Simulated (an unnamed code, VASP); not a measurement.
One calculation of TiS2, two programs

```
Ti S
1.0
     3.41200    0.00000    0.00000
    -1.70600    2.95488    0.00000
     0.00000    0.00000    5.69500
Ti S
1 2
Direct
  0.00000 0.00000 0.00000
  0.66667 0.33333 0.75000
  0.33333 0.66667 0.25000
```

Alike in both runs: task single point; functional PBE; k mesh 4 × 4 × 2; occupations fermi-dirac, width 0.03 eV; no spin polarisation.

|  | VASP | unnamed code |
| --- | --- | --- |
| version | VASP 6.6.1 | unnamed code |
| potentials or method | VASP PAW PBE potentials, release 64 (Ti_sv, S), cutoff 500 eV | all-electron LAPW, scalar-relativistic |

```tsv
	VASP	unnamed code	unnamed code less VASP
gap on the k mesh at the Fermi level (eV)	none	none	-
pressure (GPa)	0.5	0.6	+0.10
traceless stress, the component that is largest in VASP (GPa)	0.80	0.74	-0.060
rms of the force components (eV/Å)	0.022	0.024	+0.0024
```

Atom by atom the forces differ by 0.002 eV/Å (rms over components). A gap of «none» marks a metal or a gap that the smearing closes. The unnamed code ran all-electron here, and VASP with PAW potentials.

The k mesh is coarse, so the values compare programs but aren't converged. Noted on the unnamed code's run: the k mesh is thin for a metal, which can move the energy by tens of meV per atom.

Run times:

|  | VASP | unnamed code |
| --- | --- | --- |
| wall time | not given | 1.3 s |
| run on | 1 core | 2 threads |
| processor | AMD EPYC 7R13 | Intel Xeon 6975P-C (Granite Rapids) |
| launch command | `mpirun -np 1 vasp_std > vasp.out` | `dft run input.yaml --threads 2 --pin off --max-ram 6144MiB --backend cpu --events-out ev --progress --plain --runs-dir out` |

Each time is that of a single run on a host shared with other jobs, which can slow it. A run may also have computed things that aren't shown. The unnamed code was a development build.
